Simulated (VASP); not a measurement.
# ZnSnN2 (I4/mmm) in VASP: single point with PBE

Aim: the single point of ZnSnN2 with PBE.

All numbers are computed with VASP 6.6.1; they aren't measurements. Logs are shortened: lines on timing, memory, paths and dates and some standing lists are left out, and cuts for length are marked.

## (1) The cell of the first run

It takes space group I4/mmm (No. 139, tetragonal). The conventional cell has a = 5.899 Å, b = 5.899 Å, c = 7.199 Å, α = 90.00°, β = 90.00°, γ = 90.00°. Within 2.3 Å of Zn (site symmetry 4/mmm) lie 2 N at 1.76 Å. Within 2.4 Å of Sn (site symmetry 4/mmm) lie 2 N at 1.84 Å. N (site symmetry 4mm) has 1 Zn at 1.76 Å and 1 Sn at 1.84 Å within 2.3 Å.

The cell was generated, and may not be a known phase.

## (2) Single point, PBE

INCAR

```
PREC = Accurate
ENCUT = 600
EDIFF = 1E-6
ISMEAR = 0
SIGMA = 0.15
LREAL = F
LASPH = T
NELM = 120
ALGO = Normal
ISIF = 2
LWAVE = F
LCHARG = F
GGA = PE
NBANDS = 26
GGA_COMPAT = F
```

KPOINTS

```
regular mesh
0
Gamma
  5 5 5
```

POSCAR

```
ZnSnN2
1.0
   -2.9494153963      2.9494153963      3.5997369905
    2.9494153963     -2.9494153963      3.5997369905
    2.9494153963      2.9494153963     -3.5997369905
Zn Sn N
1 1 2
Direct
    0.0000000000      0.0000000000      0.0000000000
    0.5000000000      0.5000000000      0.0000000000
    0.2442234558      0.2442234558      0.0000000000
    0.7557765442      0.7557765442      0.0000000000
```

Potentials or basis: VASP PAW PBE potentials, release 64 (Zn, Sn_d, N).

The run is started by

```sh
cat potpaw_PBE.64/Zn/POTCAR potpaw_PBE.64/Sn_d/POTCAR potpaw_PBE.64/N/POTCAR > POTCAR
mpirun -np 1 vasp_std > vasp.out
```

OUTCAR:

```text
PREC = Accurate
   ENCUT = 600
   EDIFF = 1E-6
   ISMEAR = 0
   LREAL = F
   LASPH = T
   NELM = 120
   ISIF = 2
   GGA = PE

 ion  position               nearest neighbor table
   1  0.000  0.000  0.000-   3 1.76   4 1.76
   2  0.500  0.500  0.000-   3 1.84   4 1.84
   3  0.244  0.244  0.000-   1 1.76   2 1.84
   4  0.756  0.756  0.000-   1 1.76   2 1.84

  LATTYP: Found a body centered tetragonal cell.
 ALAT       =     5.8988307926
 C/A-ratio  =     1.2204916930

  Lattice vectors:

 A1 = (  -2.9494153963,   2.9494153963,   3.5997369905)
 A2 = (   2.9494153963,  -2.9494153963,   3.5997369905)
 A3 = (   2.9494153963,   2.9494153963,  -3.5997369905)

Analysis of symmetry for initial positions (statically):
=====================================================================
 Subroutine PRICEL returns:
 Original cell was already a primitive cell.

 Routine SETGRP: Setting up the symmetry group for a
 body centered tetragonal supercell.

 Subroutine GETGRP returns: Found 16 space group operations
 (whereof 16 operations were pure point group operations)
 out of a pool of 16 trial point group operations.

The static configuration has the point symmetry D_4h.

Analysis of symmetry for dynamics (positions and initial velocities):
=====================================================================
 Subroutine PRICEL returns:
 Original cell was already a primitive cell.

 Routine SETGRP: Setting up the symmetry group for a
 body centered tetragonal supercell.

 Subroutine GETGRP returns: Found 16 space group operations
 (whereof 16 operations were pure point group operations)
 out of a pool of 16 trial point group operations.

The dynamic configuration has the point symmetry D_4h.

 Subroutine INISYM returns: Found 16 space group operations
 (whereof 16 operations are pure point group operations),
 and found     1 'primitive' translations

----------------------------------------------------------------------------------------

                                     Primitive cell

  volume of cell :     125.2572

  direct lattice vectors                    reciprocal lattice vectors
    -2.949415396  2.949415396  3.599736990     0.000000000  0.169525120  0.138899037
     2.949415396 -2.949415396  3.599736990     0.169525120  0.000000000  0.138899037
     2.949415396  2.949415396 -3.599736990     0.169525120  0.169525120  0.000000000

  length of vectors
     5.509646882  5.509646882  5.509646882     0.219161376  0.219161376  0.239744724

  position of ions in fractional coordinates (direct lattice)
     0.000000000  0.000000000  0.000000000
     0.500000000  0.500000000  0.000000000
     0.244223456  0.244223456  0.000000000
     0.755776544  0.755776544  0.000000000

  ion indices of the primitive-cell ions
   primitive index   ion index
                 1           1
                 2           2
                 3           3
                 4           4

----------------------------------------------------------------------------------------

 KPOINTS: regular mesh

Automatic generation of k-mesh.
 Grid dimensions read from file:
 generate k-points for:    5    5    5

 Generating k-lattice:

  Cartesian coordinates                     Fractional coordinates (reciprocal lattice)
     0.000000000  0.033905024  0.027779807     0.200000000 -0.000000000  0.000000000
     0.033905024  0.000000000  0.027779807    -0.000000000  0.200000000  0.000000000
     0.033905024  0.033905024  0.000000000     0.000000000  0.000000000  0.200000000

  Length of vectors
     0.043832275  0.043832275  0.047948945

  Shift w.r.t. Gamma in fractional coordinates (k-lattice)
     0.000000000  0.000000000  0.000000000

 Subroutine IBZKPT returns following result:
 ===========================================

 Found     18 irreducible k-points:

 Following reciprocal coordinates:
            Coordinates               Weight
  0.000000  0.000000  0.000000      1.000000
  0.200000  0.000000  0.000000      8.000000
  0.400000 -0.000000  0.000000      8.000000
  0.200000  0.200000  0.000000      8.000000
  0.400000  0.200000  0.000000     16.000000
 -0.400000  0.200000 -0.000000     16.000000
[... 10 lines left out ...]
 -0.400000  0.400000  0.400000      4.000000
 -0.400000 -0.400000  0.400000      2.000000
   k-points           NKPTS =     18   k-points in BZ     NKDIM =     18   number of bands    NBANDS=     26
   number of dos      NEDOS =    301   number of ions     NIONS =      4
   total plane-waves  NPLWV = 110592
   dimension x,y,z NGX =    48 NGY =   48 NGZ =   48
   dimension x,y,z NGXF=    96 NGYF=   96 NGZF=   96
   ions per type =               1   1   2
   NGX,Y,Z   is equivalent  to a cutoff of  14.48, 14.48, 14.48 a.u.
   NGXF,Y,Z  is equivalent  to a cutoff of  28.97, 28.97, 28.97 a.u.
 SYSTEM =  unknown system
   PREC   = accura    normal or accurate (medium, high low for compatibility)
   ISTART =      0    job   : 0-new  1-cont  2-samecut
   ICHARG =      2    charge: 1-file 2-atom 10-const
   ISPIN  =      1    spin polarized calculation?
   LNONCOLLINEAR =      F non collinear calculations
   LSORBIT =      F    spin-orbit coupling
   LASPH  =      T    aspherical Exc in radial PAW
   ENCUT  =  600.0 eV  44.10 Ry    6.64 a.u.  11.00 11.00 11.00*2*pi/ulx,y,z
   NELM   =    120;   NELMIN=  2; NELMDL= -5     # of ELM steps
   EDIFF  = 0.1E-05   stopping-criterion for ELM
   LREAL  =      F    real-space projection
   EDIFFG = 0.1E-04   stopping-criterion for IOM
   NSW    =      0    number of steps for IOM
   IBRION =     -1    ionic relax: 0-MD 1-quasi-New 2-CG
   NFREE  =      0    steps in history (QN), initial steepest desc. (CG)
   ISIF   =      2    stress and relaxation
   ISYM   =      2    0-nonsym 1-usesym 2-fastsym
   POTIM  = 0.5000    time-step for ionic-motion
   TEBEG  =    0.0;   TEEND  =   0.0 temperature during run
   PSTRESS=    0.0 pullay stress
   NELECT =      36.0000    total number of electrons
   NUPDOWN=      -1.0000    fix difference up-down
   EMIN   =  10.00;   EMAX   =-10.00  energy-range for DOS
   EFERMI =   0.00;   METHOD = LEGACY
   ISMEAR =     0;   SIGMA  =   0.15  broadening in eV -4-tet -1-fermi 0-gaus
   EFERMI_NEDOS =   21; number of points for ismear=-14 and -15
   IALGO  =     38    algorithm
   IMIX   =      4    mixing-type and parameters
     AMIX     =   0.40;   BMIX     =  1.00
     AMIX_MAG =   1.60;   BMIX_MAG =  1.00
  volume/ion in A,a.u.               =      31.31       211.32
  Fermi-wavevector in a.u.,A,eV,Ry     =   1.080376  2.041614 15.880877  1.167212
  Thomas-Fermi vector in A             =   2.216365
   LORBIT       =      0    0 simple, 1 ext, 2 COOP (PROOUT), +10 PAW based schemes
   GGA     = PE    functional components
   LHFCALC =     F    Hartree Fock is set to
   AEXX    =    0.0000 exact exchange contribution
   IVDW    =     0    specifies the selected vdW correction
   LEPSILON=     F    determine dielectric tensor
   LRPA    =     F    only Hartree local field effects (RPA)
 non-spin polarized calculation
 Gauss-broadening in eV      SIGMA  =   0.15
  energy-cutoff  :      600.00
  volume of cell :      125.26
 maximum number of plane-waves:      4218
 NGX is ok and might be reduce to    48
   NGX = 21   NGY = 21   NGZ = 21

 number of electron      36.0000002 magnetization

 Free energy of the ion-electron system (eV)
  ---------------------------------------------------
  ext. energy  EPLUGINS =         0.00000000
  ---------------------------------------------------
  free energy    TOTEN  =       -16.23908577 eV

  energy without entropy =      -16.23023745  energy(sigma->0) =      -16.23466161

 E-fermi :  -0.3119     XC(G=0):  -6.7998

 val. band max:       -0.4192354475   @ k =  -0.4000   0.4000   0.0000
 cond. band min:      -0.2546177504   @ k =  -0.2000   0.2000   0.0000
 fundamental gap:      0.1646176971
 Fermi energy:        -0.3118895468

 k-point     1 :       0.0000    0.0000    0.0000
  band No.  band energies     occupation
      1     -22.5261      2.00000
      2     -22.0581      2.00000
      3     -22.0577      2.00000
      4     -21.7803      2.00000
      5     -21.7803      2.00000
      6     -14.1278      2.00000
[... 18 lines left out ...]
     25       7.2004      0.00000
     26       7.2004      0.00000

 k-point     2 :       0.2000    0.0000    0.0000
  band No.  band energies     occupation
      1     -22.5254      2.00000
      2     -22.0581      2.00000
      3     -22.0577      2.00000
      4     -21.7802      2.00000
      5     -21.7801      2.00000
      6     -14.1651      2.00000
[... 18 lines left out ...]
     25       6.8992      0.00000
     26       7.9849      0.00000

 k-point     3 :       0.4000   -0.0000    0.0000
  band No.  band energies     occupation
      1     -22.5244      2.00000
      2     -22.0580      2.00000
      3     -22.0576      2.00000
      4     -21.7800      2.00000
      5     -21.7799      2.00000
      6     -14.2182      2.00000
[... 18 lines left out ...]
     25       7.0799      0.00000
     26       7.8491      0.00000

 k-point     4 :       0.2000    0.2000    0.0000
  band No.  band energies     occupation
      1     -22.5244      2.00000
      2     -22.0580      2.00000
      3     -22.0577      2.00000
      4     -21.7800      2.00000
      5     -21.7799      2.00000
      6     -14.2239      2.00000
[... 18 lines left out ...]
     25       6.9325      0.00000
     26       7.4188      0.00000

 k-point     5 :       0.4000    0.2000    0.0000
  band No.  band energies     occupation
      1     -22.5244      2.00000
      2     -22.0580      2.00000
      3     -22.0576      2.00000
      4     -21.7800      2.00000
      5     -21.7798      2.00000
      6     -14.2108      2.00000
[... 18 lines left out ...]
     25       7.3248      0.00000
     26       7.4553      0.00000

 k-point     6 :      -0.4000    0.2000   -0.0000
  band No.  band energies     occupation
      1     -22.5255      2.00000
      2     -22.0580      2.00000
      3     -22.0576      2.00000
      4     -21.7802      2.00000
      5     -21.7798      2.00000
      6     -14.1400      2.00000
[... 253 lines left out ...]
 k-point    15 :      -0.2000   -0.4000    0.2000
  band No.  band energies     occupation
      1     -22.5244      2.00000
      2     -22.0579      2.00000
      3     -22.0577      2.00000
      4     -21.7798      2.00000
      5     -21.7798      2.00000
      6     -14.2068      2.00000
[... 18 lines left out ...]
     25       6.1537      0.00000
     26       6.8939      0.00000

 k-point    16 :      -0.2000   -0.2000    0.2000
  band No.  band energies     occupation
      1     -22.5244      2.00000
      2     -22.0580      2.00000
      3     -22.0577      2.00000
      4     -21.7800      2.00000
      5     -21.7800      2.00000
      6     -14.2308      2.00000
[... 18 lines left out ...]
     25       6.5743      0.00000
     26       7.2214      0.00000

 k-point    17 :      -0.4000    0.4000    0.4000
  band No.  band energies     occupation
      1     -22.5262      2.00000
      2     -22.0578      2.00000
      3     -22.0578      2.00000
      4     -21.7796      2.00000
      5     -21.7796      2.00000
      6     -14.0165      2.00000
[... 18 lines left out ...]
     25       5.4461      0.00000
     26       6.0938      0.00000

 k-point    18 :      -0.4000   -0.4000    0.4000
  band No.  band energies     occupation
      1     -22.5255      2.00000
      2     -22.0578      2.00000
      3     -22.0578      2.00000
      4     -21.7796      2.00000
      5     -21.7796      2.00000
      6     -14.0942      2.00000
[... 18 lines left out ...]
     25       5.7047      0.00000
     26       5.8554      0.00000

------------------------ aborting loop because EDIFF is reached ----------------------------------------

  FORCE on cell =-STRESS in cart. coord.  units (eV):
  Direction    XX          YY          ZZ          XY          YZ          ZX
  --------------------------------------------------------------------------------------
  -------------------------------------------------------------------------------------
  Total        0.2532385      0.2532385     -0.1292065      0.0000000     -0.0000000      0.0000000
  in kB        3.2391996      3.2391996     -1.6526934      0.0000000     -0.0000000      0.0000000
  external PRESSURE =       1.6085686 kB  Pullay stress =       0.0000000 kB

 VOLUME and BASIS-vectors are now :
 -----------------------------------------------------------------------------
  energy-cutoff  :      600.00
  volume of cell :      125.26
      direct lattice vectors                 reciprocal lattice vectors
    -2.949415396  2.949415396  3.599736990     0.000000000  0.169525120  0.138899037
     2.949415396 -2.949415396  3.599736990     0.169525120  0.000000000  0.138899037
     2.949415396  2.949415396 -3.599736990     0.169525120  0.169525120  0.000000000

 POSITION                                       TOTAL-FORCE (eV/Angst)
 -----------------------------------------------------------------------------------
      0.00000      0.00000      0.00000        -0.000000     -0.000000      0.000000
      0.00000      0.00000      3.59974        -0.000000     -0.000000      0.000000
      0.00000      0.00000      1.75828         0.000000      0.000000      0.234736
      0.00000      0.00000      5.44119        -0.000000     -0.000000     -0.234736
 -----------------------------------------------------------------------------------
    total drift:                                0.000000      0.000000      0.000000

  FREE ENERGIE OF THE ION-ELECTRON SYSTEM (eV)
  ---------------------------------------------------
  free  energy   TOTEN  =       -16.2390857668 eV

  energy  without entropy=      -16.2302374451  energy(sigma->0) =      -16.23466161
```

Run time: 1.9 min. Hardware: 1 thread of Intel Xeon (Emerald Rapids), shared host; peak memory 0.36 GiB.

Results:

```yaml
Free_energy: -16.2391 eV
Pressure: 0.2 GPa
Largest_force: 0.235 eV/Å
Band_gap_on_the_k_mesh: zero (bands 18 and 19 overlap by 0.24 eV)
```

Forces on the atoms (eV/Å):
```
Zn   0.000  0.000  0.000
Sn   0.000  0.000  0.000
N    0.000  0.000  0.235
N    0.000  0.000 -0.235
```

Stress tensor (GPa, compression positive):
```
 0.32  0.00  0.00
 0.00  0.32  0.00
 0.00  0.00 -0.17
```

Caveat: semilocal functionals underestimate gaps, and a narrow one can read as zero; spin-orbit coupling is left out, which moves the levels of the heavy elements.

The gap in the log of VASP goes by the Fermi energy; the results here count the filled bands.